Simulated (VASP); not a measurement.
# AlP (F-43m) in VASP: single point with PBE

Aim: the single point of AlP with PBE.

Program: VASP 6.6.1. These are calculated values, not measurements. Logs are shortened: lines on timing, memory, paths and dates and some standing lists are left out, and cuts for length are marked.

### 1 The cell of the first run

Symmetry: F-43m, No. 216, cubic system. Conventional cell: a = 5.507 Å, b = 5.507 Å, c = 5.507 Å, α = 90.00°, β = 90.00°, γ = 90.00°. Within 3.2 Å of Al (site symmetry -43m) lie 4 P at 2.38 Å. Within 3.2 Å of P (site symmetry -43m) lie 4 Al at 2.38 Å.

### 2 Single point, PBE, non-collinear spin, zero start, spin-orbit coupling

Input file INCAR:

```
SYSTEM = AlP
  PREC = Accurate
  ENCUT = 500
  EDIFF = 1E-6
  ISMEAR = 0
  SIGMA = 0.02
  LREAL = .FALSE.
  LASPH = .TRUE.
  NELM = 200
  ALGO = Normal
  ISIF = 2
  LWAVE = .FALSE.
  LCHARG = .FALSE.
  LNONCOLLINEAR = .TRUE.
  MAGMOM = 0 0 0 0 0 0 0 0 0 0 0 0
  LORBIT = 11
  LSORBIT = .TRUE.
  GGA_COMPAT = .FALSE.
  LORBMOM = .TRUE.
  GGA = PE
  NBANDS = 30
```

Input file KPOINTS:

```
regular mesh
0
G
  8 6 8
  0 0 0
```

Input file POSCAR:

```
AlP
1.0
    3.8942773809      0.0000000000      0.0000000000
    0.0000000000      5.5073398878      0.0000000000
    0.0000000000      0.0000000000      3.8942773809
Al P
2 2
Direct
    0.0000000000      0.0000000000      0.0000000000
    0.5000000000      0.5000000000      0.5000000000
    0.0000000000      0.2500000000      0.5000000000
    0.5000000000      0.7500000000      0.0000000000
```

Potentials or basis: VASP PAW PBE potentials, release 64 (Al, P).

The run is started by

```sh
$ cat potpaw_PBE.64/Al/POTCAR potpaw_PBE.64/P/POTCAR > POTCAR
$ mpirun -np 1 vasp_ncl > vasp.out
```

OUTCAR:

```text
SYSTEM = AlP
   PREC = Accurate
   ENCUT = 500
   EDIFF = 1E-6
   ISMEAR = 0
   LREAL = .FALSE.
   LASPH = .TRUE.
   NELM = 200
   ISIF = 2
   LNONCOLLINEAR = .TRUE.
   LORBIT = 11
   LSORBIT = .TRUE.
   GGA = PE

 ion  position               nearest neighbor table
   1  0.000  0.000  0.000-   3 2.38   4 2.38   3 2.38   4 2.38
   2  0.500  0.500  0.500-   3 2.38   4 2.38   4 2.38   3 2.38
   3  0.000  0.250  0.500-   1 2.38   2 2.38   1 2.38   2 2.38
   4  0.500  0.750  0.000-   1 2.38   2 2.38   2 2.38   1 2.38

  LATTYP: Found a simple tetragonal cell.
 ALAT       =     3.8942773809
 C/A-ratio  =     1.4142135624

  Lattice vectors:

 A1 = (  -3.8942773809,   0.0000000000,   0.0000000000)
 A2 = (   0.0000000000,   0.0000000000,   3.8942773809)
 A3 = (   0.0000000000,   5.5073398878,   0.0000000000)

Analysis of symmetry for initial positions (statically):
=====================================================================
 Subroutine PRICEL returns following result:

  LATTYP: Found a face centered cubic cell.
 ALAT       =     5.5073398878
[... 12 lines left out ...]
 Subroutine GETGRP returns: Found  8 space group operations
 (whereof  8 operations were pure point group operations)
 out of a pool of 16 trial point group operations.

The static configuration has the point symmetry D_2d.

Analysis of symmetry for dynamics (positions and initial velocities):
=====================================================================
 Subroutine PRICEL returns following result:

  LATTYP: Found a face centered cubic cell.
 ALAT       =     5.5073398878
[... 12 lines left out ...]
 Subroutine GETGRP returns: Found  8 space group operations
 (whereof  8 operations were pure point group operations)
 out of a pool of 16 trial point group operations.

The dynamic configuration has the point symmetry D_2d.

Analysis of structural, dynamic, and magnetic symmetry:
=====================================================================
 Subroutine PRICEL returns following result:

  LATTYP: Found a face centered cubic cell.
 ALAT       =     5.5073398878
[... 12 lines left out ...]
 Subroutine GETGRP returns: Found  8 space group operations
 (whereof  8 operations were pure point group operations)
 out of a pool of 16 trial point group operations.

The overall configuration has the point symmetry D_2d.

 Subroutine INISYM returns: Found  8 space group operations
 (whereof  8 operations are pure point group operations),
 and found     2 'primitive' translations

----------------------------------------------------------------------------------------

                                     Primitive cell

  volume of cell :      41.7605

  direct lattice vectors                    reciprocal lattice vectors
    -1.947138690  2.753669944  1.947138690    -0.256787050  0.181575864  0.000000000
     0.000000000  0.000000000  3.894277381     0.000000000 -0.181575864  0.256787050
[... 918 lines left out ...]

  FREE ENERGIE OF THE ION-ELECTRON SYSTEM (eV)
  ---------------------------------------------------
  free  energy   TOTEN  =       -20.7557142669 eV

  energy  without entropy=      -20.7557142669  energy(sigma->0) =      -20.75571427

 orbital moment (x)

 # of ion     p       tot
 --------------------------------
  1        -0.000  -0.000
  2        -0.000  -0.000
  3        -0.000  -0.000
  4         0.000   0.000
 --------------------------------
            0.000   0.000

 orbital moment (y)

 # of ion     p       tot
 --------------------------------
  1         0.000   0.000
  2         0.000   0.000
  3         0.000   0.000
  4         0.000   0.000
 --------------------------------
            0.000   0.000

 orbital moment (z)

 # of ion     p       tot
 --------------------------------
  1         0.000   0.000
  2         0.000   0.000
  3         0.000   0.000
  4         0.000   0.000
 --------------------------------
            0.000   0.000

 Spin-Orbit-Coupling matrix elements

 Ion:    1  E_soc:     -0.0001189
 l=   1
     0.0000000    -0.0000198    -0.0000198
    -0.0000198     0.0000000    -0.0000198
    -0.0000198    -0.0000198     0.0000000
 l=   2
     0.0000000     0.0000000     0.0000000     0.0000000     0.0000000
     0.0000000     0.0000000     0.0000000     0.0000000     0.0000000
     0.0000000     0.0000000     0.0000000     0.0000000     0.0000000
     0.0000000     0.0000000     0.0000000     0.0000000     0.0000000
     0.0000000     0.0000000     0.0000000     0.0000000     0.0000000
 l=   3
     0.0000000     0.0000000     0.0000000     0.0000000     0.0000000     0.0000000     0.0000000
     0.0000000     0.0000000     0.0000000     0.0000000     0.0000000     0.0000000     0.0000000
     0.0000000     0.0000000     0.0000000     0.0000000     0.0000000     0.0000000     0.0000000
     0.0000000     0.0000000     0.0000000     0.0000000     0.0000000     0.0000000     0.0000000
[... 49 lines left out ...]
 l=   2
     0.0000000     0.0000000     0.0000000     0.0000000     0.0000000
     0.0000000     0.0000000     0.0000000     0.0000000     0.0000000
     0.0000000     0.0000000     0.0000000     0.0000000     0.0000000
     0.0000000     0.0000000     0.0000000     0.0000000     0.0000000
     0.0000000     0.0000000     0.0000000     0.0000000     0.0000000
 l=   3
     0.0000000     0.0000000     0.0000000     0.0000000     0.0000000     0.0000000     0.0000000
     0.0000000     0.0000000     0.0000000     0.0000000     0.0000000     0.0000000     0.0000000
     0.0000000     0.0000000     0.0000000     0.0000000     0.0000000     0.0000000     0.0000000
     0.0000000     0.0000000     0.0000000     0.0000000     0.0000000     0.0000000     0.0000000
     0.0000000     0.0000000     0.0000000     0.0000000     0.0000000     0.0000000     0.0000000
     0.0000000     0.0000000     0.0000000     0.0000000     0.0000000     0.0000000     0.0000000
     0.0000000     0.0000000     0.0000000     0.0000000     0.0000000     0.0000000     0.0000000

 total charge

# of ion       s       p       d       tot
------------------------------------------
    1        0.394   0.374   0.000   0.769
    2        0.394   0.374   0.000   0.769
    3        1.010   1.580   0.000   2.590
    4        1.010   1.580   0.000   2.590
--------------------------------------------------
tot          2.809   3.908   0.000   6.717

 magnetization (x)

# of ion       s       p       d       tot
------------------------------------------
    1        0.000  -0.000   0.000   0.000
    2        0.000  -0.000   0.000  -0.000
    3        0.000   0.000   0.000   0.000
    4        0.000  -0.000   0.000  -0.000
--------------------------------------------------
tot          0.000  -0.000   0.000   0.000

 magnetization (y)

# of ion       s       p       d       tot
------------------------------------------
    1        0.000   0.000   0.000   0.000
    2       -0.000  -0.000   0.000  -0.000
    3       -0.000  -0.000   0.000  -0.000
    4        0.000  -0.000   0.000  -0.000
--------------------------------------------------
tot         -0.000   0.000   0.000  -0.000

 magnetization (z)

# of ion       s       p       d       tot
------------------------------------------
    1       -0.000   0.000   0.000   0.000
    2       -0.000   0.000   0.000   0.000
    3        0.000   0.000   0.000   0.000
    4        0.000   0.000   0.000   0.000
--------------------------------------------------
tot         -0.000   0.000   0.000   0.000
```

Wall time 8.5 min (1 thread of Intel Xeon 8259CL, shared host); peak memory 0.46 GiB.

Results:

```yaml
Free_energy: -20.7557 eV
Pressure: -0.1 GPa
Net_moment: 0.00 μB per cell
Valence_electrons_inside_the_program's_atomic_spheres: Al 0.77; P 2.59
```

Moments on the atoms (μB; x, y, z):
```
Al  0.00 0.00 0.00
Al  0.00 0.00 0.00
P   0.00 0.00 0.00
P   0.00 0.00 0.00
```
